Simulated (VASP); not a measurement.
# Be24N in VASP: a series of runs, part 2 of 2

VASP 6.6.1. Earlier steps stand in the parts before.

## 3. Single point, PBE

INCAR reads:

```
  PREC = Accurate
  ENCUT = 520
  EDIFF = 1E-6
  ISMEAR = 0
  SIGMA = 0.1
  LREAL = Auto
  LASPH = T
  NELM = 100
  ALGO = Normal
  ISIF = 2
  LWAVE = F
  LCHARG = F
  LDIPOL = T
  IDIPOL = 3
  DIPOL = 0.5 0.5 0.321
  GGA = PE
  NBANDS = 44
```

KPOINTS reads:

```
Automatic mesh
0
Gamma
  6 4 1
```

POSCAR reads:

```
Be24N
1.0
    4.5254381414      0.0000000000      0.0000000000
    0.0000000000      7.1336190818      0.0000000000
    0.0000000000      0.0000000000     19.8685529820
Be N
24 1
Direct
    0.0000000000      0.3750000000      0.2013231665
    0.0000000000      0.8750000000      0.2013231665
    0.5000000000      0.3750000000      0.2013231665
    0.5000000000      0.8750000000      0.2013231665
    0.2500000000      0.1250000000      0.2341987732
    0.2500000000      0.6250000000      0.2341987732
    0.7500000000      0.1250000000      0.2341987732
    0.7500000000      0.6250000000      0.2341987732
    0.2500000000      0.3750000000      0.2999499864
    0.2500000000      0.8750000000      0.2999499864
    0.7500000000      0.3750000000      0.2999499864
    0.7500000000      0.8750000000      0.2999499864
    0.0000000000      0.1250000000      0.3268353587
    0.0000000000      0.6250000000      0.3268353587
    0.5000000000      0.1250000000      0.3268353587
    0.5000000000      0.6250000000      0.3268353587
    0.0000000000      0.3750000000      0.3993099160
    0.0000000000      0.8750000000      0.3993099160
    0.5000000000      0.3750000000      0.3993099160
    0.5000000000      0.8750000000      0.3993099160
    0.2500000000      0.1250000000      0.4211958963
    0.2500000000      0.6250000000      0.4211958963
    0.7500000000      0.1250000000      0.4211958963
    0.7500000000      0.6250000000      0.4211958963
    0.4166666667      0.1250000000      0.4827728974
```

Potentials or basis: VASP PAW PBE potentials, release 64 (Be, N).

Started as:

```console
cat potpaw_PBE.64/Be/POTCAR potpaw_PBE.64/N/POTCAR > POTCAR
mpirun -np 1 vasp_std > vasp.out
```

OUTCAR:

```text
PREC = Accurate
   ENCUT = 520
   EDIFF = 1E-6
   ISMEAR = 0
   LREAL = Auto
   LASPH = T
   NELM = 100
   ISIF = 2
   GGA = PE

 ion  position               nearest neighbor table
   1  0.000  0.375  0.201-   5 2.21   6 2.21   7 2.21   8 2.21   9 2.26  11 2.26   3 2.26   3 2.26

   2  0.000  0.875  0.201-   5 2.21   6 2.21   7 2.21   8 2.21  10 2.26  12 2.26   4 2.26   4 2.26

   3  0.500  0.375  0.201-   5 2.21   6 2.21   7 2.21   8 2.21   9 2.26  11 2.26   1 2.26   1 2.26
[... 39 lines left out ...]
  23  0.750  0.125  0.421-  25 1.94  18 2.16  19 2.16  20 2.16  17 2.16  15 2.19  13 2.19  21 2.26
                            21 2.26
  24  0.750  0.625  0.421-  17 2.16  18 2.16  19 2.16  20 2.16  14 2.19  16 2.19  22 2.26  22 2.26

  25  0.417  0.125  0.483-  21 1.44  23 1.94

  LATTYP: Found a simple orthorhombic cell.
 ALAT       =     4.5254381414
 B/A-ratio  =     1.5763377730
 C/A-ratio  =     4.3904153280

  Lattice vectors:

 A1 = (   4.5254381414,   0.0000000000,   0.0000000000)
 A2 = (   0.0000000000,   7.1336190818,   0.0000000000)
 A3 = (   0.0000000000,   0.0000000000,  19.8685529820)

Analysis of symmetry for initial positions (statically):
=====================================================================
 Subroutine PRICEL returns:
 Original cell was already a primitive cell.

 Routine SETGRP: Setting up the symmetry group for a
 simple orthorhombic supercell.

 Subroutine GETGRP returns: Found  2 space group operations
 (whereof  1 operations were pure point group operations)
 out of a pool of  8 trial point group operations.

The static configuration has the point symmetry C_1 .
 The point group associated with its full space group is C_1h.

Analysis of symmetry for dynamics (positions and initial velocities):
=====================================================================
 Subroutine PRICEL returns:
 Original cell was already a primitive cell.

 Routine SETGRP: Setting up the symmetry group for a
 simple orthorhombic supercell.

 Subroutine GETGRP returns: Found  2 space group operations
 (whereof  1 operations were pure point group operations)
 out of a pool of  8 trial point group operations.

The dynamic configuration has the point symmetry C_1 .
 The point group associated with its full space group is C_1h.

 Subroutine INISYM returns: Found  2 space group operations
 (whereof  1 operations are pure point group operations),
 and found     1 'primitive' translations

----------------------------------------------------------------------------------------

                                     Primitive cell

  volume of cell :     641.4116

  direct lattice vectors                    reciprocal lattice vectors
     4.525438141  0.000000000  0.000000000     0.220973079  0.000000000  0.000000000
     0.000000000  7.133619082  0.000000000     0.000000000  0.140181300  0.000000000
     0.000000000  0.000000000 19.868552982     0.000000000  0.000000000  0.050330792

  length of vectors
     4.525438141  7.133619082 19.868552982     0.220973079  0.140181300  0.050330792

  position of ions in fractional coordinates (direct lattice)
     0.000000000  0.375000000  0.201323167
     0.000000000  0.875000000  0.201323167
     0.500000000  0.375000000  0.201323167
[... 93 lines left out ...]
   total plane-waves  NPLWV = 291600
   dimension x,y,z NGX =    36 NGY =   54 NGZ =  150
   dimension x,y,z NGXF=    72 NGYF=  108 NGZF=  300
   ions per type =              24   1
   NGX,Y,Z   is equivalent  to a cutoff of  13.22, 12.58, 12.55 a.u.
   NGXF,Y,Z  is equivalent  to a cutoff of  26.45, 25.17, 25.10 a.u.
 SYSTEM =  unknown system
   PREC   = accura    normal or accurate (medium, high low for compatibility)
   ISTART =      0    job   : 0-new  1-cont  2-samecut
   ICHARG =      2    charge: 1-file 2-atom 10-const
   ISPIN  =      1    spin polarized calculation?
   LNONCOLLINEAR =      F non collinear calculations
   LSORBIT =      F    spin-orbit coupling
   LASPH  =      T    aspherical Exc in radial PAW
   ENCUT  =  520.0 eV  38.22 Ry    6.18 a.u.   8.41 13.26 36.94*2*pi/ulx,y,z
   NELM   =    100;   NELMIN=  2; NELMDL= -5     # of ELM steps
   EDIFF  = 0.1E-05   stopping-criterion for ELM
   LREAL  =      T    real-space projection
   EDIFFG = 0.1E-04   stopping-criterion for IOM
   NSW    =      0    number of steps for IOM
   IBRION =     -1    ionic relax: 0-MD 1-quasi-New 2-CG
   NFREE  =      0    steps in history (QN), initial steepest desc. (CG)
   ISIF   =      2    stress and relaxation
   ISYM   =      2    0-nonsym 1-usesym 2-fastsym
   POTIM  = 0.5000    time-step for ionic-motion
   TEBEG  =    0.0;   TEEND  =   0.0 temperature during run
   PSTRESS=    0.0 pullay stress
   NELECT =      53.0000    total number of electrons
   NUPDOWN=      -1.0000    fix difference up-down
   EMIN   =  10.00;   EMAX   =-10.00  energy-range for DOS
   EFERMI =   0.00;   METHOD = LEGACY
   ISMEAR =     0;   SIGMA  =   0.10  broadening in eV -4-tet -1-fermi 0-gaus
   EFERMI_NEDOS =   21; number of points for ismear=-14 and -15
   IALGO  =     38    algorithm
   IMIX   =      4    mixing-type and parameters
     AMIX     =   0.40;   BMIX     =  1.00
     AMIX_MAG =   1.60;   BMIX_MAG =  1.00
  volume/ion in A,a.u.               =      25.66       173.14
  Fermi-wavevector in a.u.,A,eV,Ry     =   0.713052  1.347473  6.917789  0.508443
  Thomas-Fermi vector in A             =   1.800589
   LORBIT       =      0    0 simple, 1 ext, 2 COOP (PROOUT), +10 PAW based schemes
   GGA     = PE    functional components
   LHFCALC =     F    Hartree Fock is set to
   AEXX    =    0.0000 exact exchange contribution
   IVDW    =     0    specifies the selected vdW correction
   LEPSILON=     F    determine dielectric tensor
   LRPA    =     F    only Hartree local field effects (RPA)
 non-spin polarized calculation
 Gauss-broadening in eV      SIGMA  =   0.10
  energy-cutoff  :      520.00
  volume of cell :      641.41
 maximum number of plane-waves:     17327
 NGX is ok and might be reduce to    36

 dipolmoment           0.000000      0.000000     -0.020243 electrons x Angstroem

 number of electron      53.0000001 magnetization

 dipolmoment           0.000000      0.000000      0.289447 electrons x Angstroem

 Free energy of the ion-electron system (eV)
  ---------------------------------------------------
  ext. energy  EPLUGINS =         0.00000000
  ---------------------------------------------------
  free energy    TOTEN  =       -89.31418205 eV

  energy without entropy =      -89.26787633  energy(sigma->0) =      -89.29102919

 E-fermi :  -1.6914     XC(G=0):  -4.2292

 val. band max:       -1.7148508688   @ k =   0.5000   0.2500   0.0000
 cond. band min:      -1.6620992943   @ k =   0.3333   0.2500   0.0000
 fundamental gap:      0.0527515745
 Fermi energy:        -1.6913768154

 k-point     1 :       0.0000    0.0000    0.0000
  band No.  band energies     occupation
      1     -15.0227      2.00000
      2     -11.9078      2.00000
      3      -9.8093      2.00000
      4      -9.7906      2.00000
      5      -9.7312      2.00000
      6      -7.7863      2.00000
[... 481 lines left out ...]
     37       2.8648      0.00000
     38       3.0208      0.00000
 [bands above 38 left out]

------------------------ aborting loop because EDIFF is reached ----------------------------------------

 vacuum level on the upper side and lower side of the slab       (xc-potential included)         0.784        -0.795

  FORCE on cell =-STRESS in cart. coord.  units (eV):
  Direction    XX          YY          ZZ          XY          YZ          ZX
  --------------------------------------------------------------------------------------
  -------------------------------------------------------------------------------------
  Total        0.4529950     -3.8962528      0.7587563      0.0000000      0.0000000      4.3592117
  in kB        1.1315330     -9.7324217      1.8952919      0.0000000      0.0000000     10.8888434
  external PRESSURE =      -2.2351989 kB  Pullay stress =       0.0000000 kB

 VOLUME and BASIS-vectors are now :
 -----------------------------------------------------------------------------
  energy-cutoff  :      520.00
  volume of cell :      641.41
      direct lattice vectors                 reciprocal lattice vectors
     4.525438141  0.000000000  0.000000000     0.220973079  0.000000000  0.000000000
     0.000000000  7.133619082  0.000000000     0.000000000  0.140181300  0.000000000
     0.000000000  0.000000000 19.868552982     0.000000000  0.000000000  0.050330792

 POSITION                                       TOTAL-FORCE (eV/Angst)
 -----------------------------------------------------------------------------------
      0.00000      2.67511      4.00000        -0.000741     -0.033977      0.451593
      0.00000      6.24192      4.00000        -0.000741      0.033977      0.451593
      2.26272      2.67511      4.00000        -0.001765      0.079045      0.512990
      2.26272      6.24192      4.00000        -0.001765     -0.079045      0.512990
      1.13136      0.89170      4.65319         0.056942      0.000000     -0.771142
      1.13136      4.45851      4.65319         0.034837      0.000000     -0.628777
[... 17 lines left out ...]
      3.39408      4.45851      8.36855         0.162525      0.000000      0.117066
      1.88560      0.89170      9.59200         3.464454      0.000000      0.003888
 -----------------------------------------------------------------------------------
    total drift:                               -0.000005     -0.000000      0.001994

  FREE ENERGIE OF THE ION-ELECTRON SYSTEM (eV)
  ---------------------------------------------------
  free  energy   TOTEN  =       -89.3141820540 eV

  energy  without entropy=      -89.2678763276  energy(sigma->0) =      -89.29102919

 vacuum level on the upper side and lower side of the slab         4.489         2.867
```

It took 17 min on 1 thread of Intel Xeon Platinum 8488C (Sapphire Rapids), shared host; peak memory 0.68 GiB.

Results:

```
Free energy            : -89.3142 eV
Largest force          : 3.464 eV/Å
Band gap on the k mesh : zero (an odd number of electrons rules out a gap without spin polarisation)
```

Forces on the atoms (eV/Å):
```
Be  -0.001 -0.034  0.452
Be  -0.001  0.034  0.452
Be  -0.002  0.079  0.513
Be  -0.002 -0.079  0.513
Be   0.057  0.000 -0.771
Be   0.035  0.000 -0.629
Be  -0.051  0.000 -0.785
Be  -0.023  0.000 -0.759
Be  -0.021 -0.031  0.202
Be  -0.021  0.031  0.202
Be   0.004 -0.133  0.270
Be   0.004  0.133  0.270
Be  -0.052  0.000  0.393
Be   0.001  0.000 -0.101
Be  -0.010  0.000 -0.581
Be   0.035  0.000 -0.048
Be  -0.111  0.534 -0.288
Be  -0.111 -0.534 -0.288
Be   0.073 -0.158  0.410
Be   0.073  0.158  0.410
Be  -2.011  0.000 -1.760
Be  -0.167  0.000  0.046
Be  -1.324  0.000  1.757
Be   0.163  0.000  0.117
N    3.464  0.000  0.004
```

Levels at points of the mesh, in eV from the Fermi level:
```csv
k point,band 23,band 24,band 25,band 26,band 27,band 28,band 29,band 30,band 31,band 32
"(0.00, 0.00, 0.00)",-1.77,-1.25,-0.44,-0.27,0.14,0.55,0.70,1.17,1.85,2.48
"(0.50, 0.00, 0.00)",-1.06,-0.30,-0.12,0.21,0.82,1.15,1.46,1.47,1.50,2.11
"(0.00, 0.50, 0.00)",-1.18,-1.07,-0.85,-0.77,-0.53,0.05,0.94,1.03,1.81,2.89
"(0.50, 0.50, 0.00)",-0.94,-0.91,-0.36,0.13,0.23,0.27,0.55,0.89,1.65,1.97
```

## 4. Single point, PBE

INCAR reads:

```
PREC = Accurate
ENCUT = 520
EDIFF = 1E-7
ISMEAR = 0
SIGMA = 0.1
LREAL = Auto
LASPH = T
NELM = 80
ALGO = Normal
ISIF = 2
LWAVE = F
LCHARG = F
LDIPOL = T
IDIPOL = 3
DIPOL = 0.5 0.5 0.320
GGA = PE
NBANDS = 44
```

KPOINTS reads:

```
regular mesh
0
Gamma
  6 4 1
```

POSCAR: that of step 3 with these lines changed.

```diff
@@ -32,2 +32,2 @@
     0.7500000000      0.6250000000      0.4211958963
-    0.4166666667      0.1250000000      0.4827728974
+    0.4166666667      0.3750000000      0.4722927773
```

Started as:

```console
cat potpaw_PBE.64/Be/POTCAR potpaw_PBE.64/N/POTCAR > POTCAR
mpirun -np 1 vasp_std > vasp.out
```

Run time: 20 min. Hardware: 1 thread of Intel Xeon Platinum 8488C (Sapphire Rapids), shared host; peak memory 0.68 GiB.

It converged, with:

| Quantity | Value |
| --- | --- |
| Free energy | -89.8685 eV |
| Largest force | 2.290 eV/Å |
| Band gap on the k mesh | zero (an odd number of electrons rules out a gap without spin polarisation) |

Forces on the atoms (eV/Å):
```
Be   0.031  0.000  0.523
Be   0.062  0.000  0.469
Be  -0.037  0.000  0.530
Be  -0.026  0.000  0.434
Be   0.052  0.008 -0.729
Be   0.052 -0.008 -0.729
Be  -0.025  0.115 -0.652
Be  -0.025 -0.115 -0.652
Be  -0.069  0.000 -0.036
Be  -0.018  0.000 -0.002
Be  -0.023  0.000  0.083
Be   0.030  0.000  0.166
Be   0.049  0.234  0.188
Be   0.049 -0.234  0.188
Be  -0.004 -0.144  0.073
Be  -0.004  0.144  0.073
Be   0.599  0.000  0.199
Be  -0.048  0.000  0.099
Be   0.896  0.000 -2.107
Be   0.064  0.000 -0.093
Be   0.321  0.638  0.823
Be   0.321 -0.638  0.823
Be  -0.165 -0.036  0.149
Be  -0.165  0.036  0.149
N   -1.917  0.000  0.032
```

Levels at points of the mesh, in eV from the Fermi level:
```tsv
k point	band 25	band 26	band 27	band 28	band 29	band 30
(0.00, 0.00, 0.00)	-0.84	-0.82	-0.12	0.61	0.98	1.28
(0.50, 0.00, 0.00)	0.30	0.51	0.59	0.86	1.31	1.32
(0.00, 0.50, 0.00)	-1.19	-0.91	-0.52	0.06	0.64	1.01
(0.50, 0.50, 0.00)	-0.56	-0.38	0.26	0.34	0.35	1.36
```

## 5. The runs side by side

```tsv
cell	gap on the mesh (eV)	largest force (eV/Å)
as given, atomic positions A	none	3.36
as given, atomic positions B	none	3.46
as given, atomic positions C	none	2.29
```

Alike in all rows: task single point; level PBE; potentials or basis VASP PAW PBE potentials, release 64 (Be, N); no spin polarisation; k mesh 6 × 4 × 1; cutoff (eV) 520; smearing gaussian 0.1 eV.

Total energies depend on the potentials used, so only differences within one code and one set of settings carry meaning.

The gap in the log of VASP goes by the Fermi energy; the results here count the filled bands.